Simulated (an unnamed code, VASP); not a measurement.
## One calculation of AgBiCO, two programs

Contents of INCAR:

```
SYSTEM = AgBiCO
PREC     = Accurate       ! precision mode
ENCUT    = 520            ! plane-wave cutoff, eV
EDIFF    = 1E-6           ! SCF threshold, eV
ISMEAR   = 0              ! smearing method
SIGMA    = 0.1            ! smearing width, eV
LREAL    = .FALSE.        ! projectors in reciprocal space
LASPH    = .TRUE.         ! aspherical terms in the spheres
NELM     = 100            ! most SCF steps
ALGO     = Normal         ! electronic algorithm
ISIF     = 2              ! what is computed and relaxed
LWAVE    = .FALSE.        ! write WAVECAR
LCHARG   = .FALSE.        ! write CHGCAR
GGA      = PE             ! functional
NBANDS   = 26             ! bands
```

File KPOINTS:

```
regular mesh
0
G
  10 10 10
  0 0 0
```

File POSCAR:

```
AgBiCO
1.0
    3.0603166360     -3.2378492969      0.0000000000
    3.0603166360      3.2378492969      0.0000000000
    0.0000000000      0.0000000000      4.1903547589
Ag C Bi O
1 1 1 1
Direct
    0.0000000000      0.0000000000      0.0000000000
    0.5000000000      0.5000000000      0.0000000000
    0.0000000000      0.0000000000      0.5000000000
    0.5000000000      0.5000000000      0.5000000000
```

Input for the unnamed code:

```yaml
crystal:
  lattice:
    - [3.060316636, -3.2378492969, 0.0]
    - [3.060316636, 3.2378492969, 0.0]
    - [0.0, 0.0, 4.1903547589]
  atoms:
    - { symbol: Ag, position: [0.0, 0.0, 0.0] }
    - { symbol: C, position: [0.5, 0.5, 0.0] }
    - { symbol: Bi, position: [0.0, 0.0, 0.5] }
    - { symbol: O, position: [0.5, 0.5, 0.5] }
basis:
  ecutwfc: 420
kpoints:
  mp_grid: { grid: [10, 10, 10] }
hamiltonian:
  xc: pbe
scf:
  occupations: { method: gaussian, width: 0.1 }
output:
  forces: true
  stress: true
  eigenvalues: true
  populations: true
```

Alike in both runs: task single point; functional PBE; k mesh 10 × 10 × 10; occupations gaussian, width 0.1 eV; no spin polarisation.

|  | VASP | unnamed code |
| --- | --- | --- |
| version | VASP 6.6.1 | unnamed code |
| potentials or method | VASP PAW PBE potentials, release 64 (Ag, C, Bi_d, O), cutoff 520 eV | scalar-relativistic, plane waves, PAW |
| valence electrons in the cell | 36 | 44 |

The unnamed code gave:

| Quantity | Value |
| --- | --- |
| gap on the k mesh at the Fermi level (eV) | none |
| pressure (GPa) | 31.2 |
| traceless stress, the component that is largest in VASP (GPa) | 84.65 |

Problem. Estimate VASP's values.

Solution. gap on the k mesh at the Fermi level (eV): none; pressure (GPa): 30.7; traceless stress, the component that is largest in VASP (GPa): 83.72.

A gap of «none» marks a metal or a gap that the smearing closes. Both programs put the cell under a high pressure, so it lies far from rest at this level. VASP's potentials hold 36 valence electrons a cell and the unnamed code's 44, so a difference there can come from the potentials and not from the codes.

Neither program's run includes spin-orbit coupling.

Time and hardware:

- unnamed code: 38 s of wall time on 1 thread (processor not recorded), started by `dft run input.yaml --threads 1 --pin off --max-ram 1331MiB --backend cpu --events-out ev --progress --plain --runs-dir out`.

Each run was timed once on a shared host, so it is rough. A time includes anything else that the run computed. The unnamed code was a development build. These times show the scale of the cost.
